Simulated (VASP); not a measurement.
# SnSe2 in VASP: a series of runs

The runs below take SnSe2 through single point, with r2SCAN.

Program: VASP 6.6.1. These are calculated values, not measurements. Logs are shortened: lines on timing, memory, paths and dates and some standing lists are left out, and cuts for length are marked.

## (1) The cell of the first run

The cell holds a slab with vacuum, 3 atoms: a = 3.989 Å, b = 3.989 Å, c = 30.065 Å, α = 90.00°, β = 90.00°, γ = 120.00°.

## (2) Single point, r2SCAN, non-collinear spin, zero start, spin-orbit coupling (strain +4.0%)

The input, POSCAR:

```
SnSe2
1.0
    3.9886010530      0.0000000000      0.0000000000
   -1.9943005265      3.4542298374      0.0000000000
    0.0000000000      0.0000000000     30.0650267632
Sn Se
1 2
Direct
    0.0000000000      0.0000000000      0.2993511388
    0.3333333333      0.6666666667      0.3499932602
    0.6666666667      0.3333333333      0.2487090174
```

The input, INCAR.step1:

```
SYSTEM = SnSe2
ALGO = Normal
DIPOL = 0.5 0.5 0.299
EDIFF = 1E-5
ENCUT = 440
GGA = PE
GGA_COMPAT = .FALSE.
IDIPOL = 3
ISMEAR = -1
KPAR = 4
LASPH = .TRUE.
LCHARG = .FALSE.
LDIPOL = .TRUE.
LREAL = .FALSE.
LSORBIT = .TRUE.
LWAVE = .TRUE.
MAGMOM = 0 0 0 0 0 0 0 0 0
NBANDS = 39
NELM = 200
NELMDL = -8
PREC = Accurate
SIGMA = 0.02
```

The input, INCAR.step2:

```
SYSTEM = SnSe2
ALGO = Normal
DIPOL = 0.5 0.5 0.299
EDIFF = 1E-6
ENCUT = 440
GGA_COMPAT = .FALSE.
IDIPOL = 3
ISIF = 2
ISMEAR = -1
ISTART = 1
KPAR = 4
LASPH = .TRUE.
LCHARG = .FALSE.
LDIPOL = .TRUE.
LMIXTAU = .TRUE.
LORBIT = 11
LORBMOM = .TRUE.
LREAL = .FALSE.
LSORBIT = .TRUE.
LWAVE = .FALSE.
MAGMOM = 0 0 0 0 0 0 0 0 0
METAGGA = R2SCAN
NBANDS = 39
NELM = 200
PREC = Accurate
SIGMA = 0.02
```

The input, KPOINTS:

```
k-points
0
G
  12 12 1
  0 0 0
```

Potentials or basis: VASP PAW PBE potentials, release 64 (Sn_d, Se).

Started as:

```bash
> cat potpaw_PBE.64/Sn_d/POTCAR potpaw_PBE.64/Se/POTCAR > POTCAR
> cp INCAR.step1 INCAR
> mpirun -np 4 vasp_ncl > vasp.out
> cp INCAR.step2 INCAR
> mpirun -np 4 vasp_ncl > vasp.out
```

OUTCAR:

```text
SYSTEM = SnSe2
   EDIFF = 1E-6
   ENCUT = 440
   ISIF = 2
   ISMEAR = -1
   ISTART = 1
   LASPH = .TRUE.
   LORBIT = 11
   LREAL = .FALSE.
   LSORBIT = .TRUE.
   METAGGA = R2SCAN
   NELM = 200
   PREC = Accurate

 ion  position               nearest neighbor table
   1  0.000  0.000  0.299-   3 2.76   2 2.76   3 2.76   2 2.76   3 2.76   2 2.76
   2  0.333  0.667  0.350-   1 2.76   1 2.76   1 2.76
   3  0.667  0.333  0.249-   1 2.76   1 2.76   1 2.76

  LATTYP: Found a hexagonal cell.
 ALAT       =     3.9886010530
 C/A-ratio  =     7.5377372577

  Lattice vectors:

 A1 = (   3.9886010530,   0.0000000000,   0.0000000000)
 A2 = (  -1.9943005265,   3.4542298374,   0.0000000000)
 A3 = (   0.0000000000,   0.0000000000,  30.0650267632)

Analysis of symmetry for initial positions (statically):
=====================================================================
 Subroutine PRICEL returns:
 Original cell was already a primitive cell.

 Routine SETGRP: Setting up the symmetry group for a
 hexagonal supercell.

 Subroutine GETGRP returns: Found 12 space group operations
 (whereof  6 operations were pure point group operations)
 out of a pool of 24 trial point group operations.

The static configuration has the point symmetry C_3v.
 The point group associated with its full space group is D_3d.

Analysis of symmetry for dynamics (positions and initial velocities):
=====================================================================
 Subroutine PRICEL returns:
 Original cell was already a primitive cell.

 Routine SETGRP: Setting up the symmetry group for a
 hexagonal supercell.

 Subroutine GETGRP returns: Found 12 space group operations
 (whereof  6 operations were pure point group operations)
 out of a pool of 24 trial point group operations.

The dynamic configuration has the point symmetry C_3v.
 The point group associated with its full space group is D_3d.

Analysis of structural, dynamic, and magnetic symmetry:
=====================================================================
 Subroutine PRICEL returns:
 Original cell was already a primitive cell.

 Routine SETGRP: Setting up the symmetry group for a
 hexagonal supercell.

 Subroutine GETGRP returns: Found 12 space group operations
 (whereof  6 operations were pure point group operations)
 out of a pool of 24 trial point group operations.

The overall configuration has the point symmetry C_3v.
 The point group associated with its full space group is D_3d.

 Subroutine INISYM returns: Found 12 space group operations
 (whereof  6 operations are pure point group operations),
 and found     1 'primitive' translations

----------------------------------------------------------------------------------------

                                     Primitive cell

  volume of cell :     414.2223

  direct lattice vectors                    reciprocal lattice vectors
     3.988601053  0.000000000  0.000000000     0.250714470  0.144750067  0.000000000
    -1.994300527  3.454229837  0.000000000     0.000000000  0.289500134  0.000000000
     0.000000000  0.000000000 30.065026763     0.000000000  0.000000000  0.033261238

  length of vectors
     3.988601053  3.988601053 30.065026763     0.289500134  0.289500134  0.033261238

  position of ions in fractional coordinates (direct lattice)
     0.000000000  0.000000000  0.299351139
     0.333333333  0.666666667  0.349993260
     0.666666667  0.333333333  0.248709017

  ion indices of the primitive-cell ions
   primitive index   ion index
                 1           1
                 2           2
                 3           3

----------------------------------------------------------------------------------------

 KPOINTS: k-points

Automatic generation of k-mesh.
 Grid dimensions read from file:
 generate k-points for:   12   12    1

 Generating k-lattice:

  Cartesian coordinates                     Fractional coordinates (reciprocal lattice)
[... 98 lines left out ...]

 Free energy of the ion-electron system (eV)
  ---------------------------------------------------
  ext. energy  EPLUGINS =         0.00000000
  ---------------------------------------------------
  free energy    TOTEN  =       -54.57469087 eV

  energy without entropy =      -54.57469087  energy(sigma->0) =      -54.57469087

 E-fermi :  -4.3070     XC(G=0):  -2.1610

 val. band max:       -4.7388186110   @ k =   0.1667   0.0000   0.0000
 cond. band min:      -3.5046448358   @ k =   0.5000   0.0000   0.0000
 fundamental gap:      1.2341737752
 Fermi energy:        -4.3070016370

 k-point     1 :       0.0000    0.0000    0.0000
  band No.  band energies     occupation
      1     -26.9439      1.00000
      2     -26.9439      1.00000
      3     -26.9399      1.00000
      4     -26.9399      1.00000
      5     -25.9158      1.00000
      6     -25.9158      1.00000
[... 768 lines left out ...]
     37       4.3603      0.00000
     38       4.3605      0.00000
 [bands above 38 left out]

------------------------ aborting loop because EDIFF is reached ----------------------------------------

 vacuum level on the upper side and lower side of the slab       (xc-potential included)         0.002         0.003

  FORCE on cell =-STRESS in cart. coord.  units (eV):
  Direction    XX          YY          ZZ          XY          YZ          ZX
  --------------------------------------------------------------------------------------
  -------------------------------------------------------------------------------------
  Total       -2.3326144     -2.3326144      0.0405471      0.0000000      0.0000000      0.0000000
  in kB       -9.0223591     -9.0223591      0.1568327      0.0000000      0.0000000      0.0000000
  external PRESSURE =      -5.9626285 kB  Pullay stress =       0.0000000 kB

 VOLUME and BASIS-vectors are now :
 -----------------------------------------------------------------------------
  energy-cutoff  :      440.00
  volume of cell :      414.22
      direct lattice vectors                 reciprocal lattice vectors
     3.988601053  0.000000000  0.000000000     0.250714470  0.144750067  0.000000000
    -1.994300527  3.454229837  0.000000000     0.000000000  0.289500134  0.000000000
     0.000000000  0.000000000 30.065026763     0.000000000  0.000000000  0.033261238

 POSITION                                       TOTAL-FORCE (eV/Angst)
 -----------------------------------------------------------------------------------
      0.00000      0.00000      9.00000         0.000000      0.000000      0.000000
     -0.00000      2.30282     10.52256         0.000000     -0.000000      0.019957
      1.99430      1.15141      7.47744        -0.000000      0.000000     -0.019957
 -----------------------------------------------------------------------------------
    total drift:                               -0.000000      0.000000     -0.000215

  FREE ENERGIE OF THE ION-ELECTRON SYSTEM (eV)
  ---------------------------------------------------
  free  energy   TOTEN  =       -54.5746908729 eV

  energy  without entropy=      -54.5746908729  energy(sigma->0) =      -54.57469087

 vacuum level on the upper side and lower side of the slab         1.912         1.912

 orbital moment (x)

 # of ion     p       d       tot
 ----------------------------------------
  1         0.000   0.000   0.000
  2        -0.000  -0.000  -0.000
  3         0.000  -0.000  -0.000
 ----------------------------------------
            0.000  -0.000  -0.000

 orbital moment (y)

 # of ion     p       d       tot
 ----------------------------------------
  1         0.000   0.000   0.000
  2        -0.000  -0.000  -0.000
  3        -0.000  -0.000  -0.000
 ----------------------------------------
           -0.000  -0.000  -0.000

 orbital moment (z)

 # of ion     p       d       tot
 ----------------------------------------
  1         0.000   0.000   0.000
  2         0.000  -0.000  -0.000
  3         0.000  -0.000   0.000
 ----------------------------------------
            0.000  -0.000   0.000

 Spin-Orbit-Coupling matrix elements

 Ion:    1  E_soc:     -0.0834799
 l=   1
     0.0000000    -0.0081297    -0.0080046
    -0.0081297     0.0000000    -0.0081297
    -0.0080046    -0.0081297     0.0000000
 l=   2
     0.0000000    -0.0011584     0.0000000    -0.0011584    -0.0046539
    -0.0011584     0.0000000    -0.0035207    -0.0011469    -0.0011584
     0.0000000    -0.0035207     0.0000000    -0.0035207     0.0000000
    -0.0011584    -0.0011469    -0.0035207     0.0000000    -0.0011584
    -0.0046539    -0.0011584     0.0000000    -0.0011584     0.0000000
 l=   3
     0.0000000     0.0000000     0.0000000     0.0000000     0.0000000     0.0000000     0.0000000
     0.0000000     0.0000000     0.0000000     0.0000000     0.0000000     0.0000000     0.0000000
     0.0000000     0.0000000     0.0000000     0.0000000     0.0000000     0.0000000     0.0000000
     0.0000000     0.0000000     0.0000000     0.0000000     0.0000000     0.0000000     0.0000000
[... 29 lines left out ...]
 l=   2
     0.0000000    -0.0000001     0.0000000    -0.0000001    -0.0000029
    -0.0000001     0.0000000     0.0000016     0.0000033    -0.0000001
     0.0000000     0.0000016     0.0000000     0.0000016     0.0000000
    -0.0000001     0.0000033     0.0000016     0.0000000    -0.0000001
    -0.0000029    -0.0000001     0.0000000    -0.0000001     0.0000000
 l=   3
     0.0000000     0.0000000     0.0000000     0.0000000     0.0000000     0.0000000     0.0000000
     0.0000000     0.0000000     0.0000000     0.0000000     0.0000000     0.0000000     0.0000000
     0.0000000     0.0000000     0.0000000     0.0000000     0.0000000     0.0000000     0.0000000
     0.0000000     0.0000000     0.0000000     0.0000000     0.0000000     0.0000000     0.0000000
     0.0000000     0.0000000     0.0000000     0.0000000     0.0000000     0.0000000     0.0000000
     0.0000000     0.0000000     0.0000000     0.0000000     0.0000000     0.0000000     0.0000000
     0.0000000     0.0000000     0.0000000     0.0000000     0.0000000     0.0000000     0.0000000

 total charge

# of ion       s       p       d       tot
------------------------------------------
    1        1.022   0.990  10.080  12.093
    2        1.476   2.343   0.022   3.841
    3        1.476   2.343   0.022   3.841
--------------------------------------------------
tot          3.975   5.676  10.124  19.775

 magnetization (x)

# of ion       s       p       d       tot
------------------------------------------
    1        0.000   0.000   0.000   0.000
    2        0.000   0.000   0.000   0.000
    3        0.000   0.000   0.000   0.000
--------------------------------------------------
tot          0.000   0.000   0.000   0.000

 magnetization (y)

# of ion       s       p       d       tot
------------------------------------------
    1       -0.000   0.000   0.000  -0.000
    2        0.000   0.000   0.000   0.000
    3        0.000   0.000   0.000   0.000
--------------------------------------------------
tot         -0.000   0.000   0.000  -0.000

 magnetization (z)

# of ion       s       p       d       tot
------------------------------------------
    1       -0.000   0.000   0.000  -0.000
    2       -0.000   0.000  -0.000  -0.000
    3       -0.000   0.000  -0.000  -0.000
--------------------------------------------------
tot         -0.000   0.000  -0.000  -0.000
```

It took 54 min on 4 MPI ranks of Oxide Virtual Turin-like, shared host; peak memory 1.7 GiB.

Results:

```yaml
Free_energy: -54.5747 eV
Largest_force: 0.020 eV/Å
Net_moment: 0.00 μB per cell
Valence_electrons_inside_the_program's_atomic_spheres: Sn 12.09; Se 3.84
```

Forces on the atoms (eV/Å):
```
Sn   0.000  0.000  0.000
Se   0.000  0.000  0.020
Se   0.000  0.000 -0.020
```

Moments on the atoms (μB; x, y, z):
```
Sn  0.00 0.00 0.00
Se  0.00 0.00 0.00
Se  0.00 0.00 0.00
```

Caveat: the cell differs from its parent crystal (strain +4.0%); the PAW data sets were made with another functional, which shifts forces and pressure a little.

## (3) Single point, r2SCAN, non-collinear spin, zero start, spin-orbit coupling (strain -1.0%)

The input, POSCAR:

```
SnSe2
1.0
    3.7968413870      0.0000000000      0.0000000000
   -1.8984206935      3.2881610953      0.0000000000
    0.0000000000      0.0000000000     30.0650267632
Sn Se
1 2
Direct
    0.0000000000      0.0000000000      0.2993511388
    0.3333333333      0.6666666667      0.3521109358
    0.6666666667      0.3333333333      0.2465913418
```

The input, INCAR.step1:

```
SYSTEM = SnSe2
PREC = Accurate
ENCUT = 440
ISMEAR = -1
SIGMA = 0.02
LREAL = .FALSE.
LASPH = .TRUE.
NELM = 200
MAGMOM = 0 0 0 0 0 0 0 0 0
LSORBIT = .TRUE.
GGA_COMPAT = .FALSE.
LDIPOL = .TRUE.
IDIPOL = 3
DIPOL = 0.5 0.5 0.299
NBANDS = 39
GGA = PE
ALGO = Normal
EDIFF = 1E-5
LWAVE = .TRUE.
LCHARG = .FALSE.
NELMDL = -8
```

The input, INCAR.step2:

```
SYSTEM = SnSe2
PREC = Accurate
ENCUT = 440
EDIFF = 1E-6
ISMEAR = -1
SIGMA = 0.02
LREAL = .FALSE.
LASPH = .TRUE.
NELM = 200
ALGO = Normal
ISIF = 2
LWAVE = .FALSE.
LCHARG = .FALSE.
MAGMOM = 0 0 0 0 0 0 0 0 0
LORBIT = 11
LSORBIT = .TRUE.
GGA_COMPAT = .FALSE.
LORBMOM = .TRUE.
LDIPOL = .TRUE.
IDIPOL = 3
DIPOL = 0.5 0.5 0.299
METAGGA = R2SCAN
LMIXTAU = .TRUE.
NBANDS = 39
ISTART = 1
```

The input, KPOINTS:

```
regular mesh
0
G
  12 12 1
  0 0 0
```

Potentials or basis: VASP PAW PBE potentials, release 64 (Sn_d, Se).

Started as:

```bash
> cat potpaw_PBE.64/Sn_d/POTCAR potpaw_PBE.64/Se/POTCAR > POTCAR
> cp INCAR.step1 INCAR
> mpirun -np 1 vasp_ncl > vasp.out
> cp INCAR.step2 INCAR
> mpirun -np 1 vasp_ncl > vasp.out
```

Wall time 2.5 h (1 thread of Oxide Virtual Turin-like, shared host); peak memory 1.5 GiB.

It converged, with:

- Free energy: -54.6608 eV
- Largest force: 0.014 eV/Å
- Net moment: 0.00 μB per cell
- Valence electrons inside the program's atomic spheres: Sn 12.18; Se 3.87

Forces on the atoms (eV/Å):
```
Sn   0.000  0.000  0.000
Se   0.000  0.000  0.014
Se   0.000  0.000 -0.014
```

Moments on the atoms (μB; x, y, z):
```
Sn  0.00 0.00 0.00
Se  0.00 0.00 0.00
Se  0.00 0.00 0.00
```

Caveat: the cell differs from its parent crystal (strain -1.0%); the PAW data sets were made with another functional, which shifts forces and pressure a little.
